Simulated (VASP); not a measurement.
Set up this calculation in VASP 6.6.1, as the native input.

- Task: single point
- Functional: PBE
- Potentials or basis: VASP PAW PBE potentials, release 64 (Co, Pd, O)
- Cutoff: 520 eV
- k mesh: 12 × 12 × 2
- Occupations: gaussian, width 0.1 eV
- Spin: no spin polarisation
- Hubbard terms: Co d U = 3.32 eV
- Dipole correction: no
- Further INCAR settings: ALGO = Normal; EDIFF = 1e-06; NBANDS = 58

The structure of CoPdO2 lies in POSCAR:

```
CoPdO2
1.0
    3.0381407993      0.0000000000      0.0000000000
   -1.5190703996      2.6311071124      0.0000000000
    0.0000000000      0.0000000000     17.3817878607
Co Pd O
3 3 6
Direct
    0.6666666667      0.3333333333      0.8333333333
    0.3333333333      0.6666666667      0.1666666667
    0.0000000000      0.0000000000      0.5000000000
    0.0000000000      0.0000000000      0.0000000000
    0.6666666667      0.3333333333      0.3333333333
    0.3333333333      0.6666666667      0.6666666667
    0.3333333333      0.6666666667      0.7813475779
    0.0000000000      0.0000000000      0.8853190887
    0.0000000000      0.0000000000      0.1146809113
    0.6666666667      0.3333333333      0.2186524221
    0.6666666667      0.3333333333      0.4480142446
    0.3333333333      0.6666666667      0.5519857554
```

This cell differs from its parent crystal: biaxial strain in the a-b plane: +6.0 %, then relaxed in part.

These files were run (other wordings do the same):

INCAR

```
SYSTEM = CoPdO2
PREC = Accurate ; ENCUT = 520
EDIFF = 1E-6 ; ISMEAR = 0
SIGMA = 0.1 ; LREAL = .FALSE.
LASPH = .TRUE. ; NELM = 150
ALGO = Normal ; ISIF = 2
LWAVE = .FALSE. ; LCHARG = .FALSE.
LMAXMIX = 4 ; LDAU = .TRUE.
LDAUTYPE = 2 ; LDAUL = 2 -1 -1
LDAUU = 3.32 0 0 ; LDAUJ = 0 0 0
LDAUPRINT = 1 ; GGA = PE
NBANDS = 58
```

KPOINTS

```
Automatic mesh
0
G
  12 12 2
  0 0 0
```

Potentials or basis: VASP PAW PBE potentials, release 64 (Co, Pd, O).

The run is started by

```bash
$ cat potpaw_PBE.64/Co/POTCAR potpaw_PBE.64/Pd/POTCAR potpaw_PBE.64/O/POTCAR > POTCAR
$ mpirun -np 1 vasp_std > vasp.out
```

It gave:

```
Pressure               : -11.6 GPa
Largest force          : 0.035 eV/Å
Band gap on the k mesh : zero (an odd number of electrons rules out a gap without spin polarisation)
```

Caveat: the cell differs from its parent crystal (biaxial strain in the a-b plane: +6.0 %, then relaxed in part); the stress differs along the axes, from -17 to -0 GPa; an odd number of electrons without spin polarisation forces a metal; a magnetic or distorted state may lie lower; the run has no spin polarisation; U without spin polarisation on a metal has little footing.

Run time: 15 min on 1 thread of Intel Xeon 8259CL (shared host), peak memory 0.43 GiB.
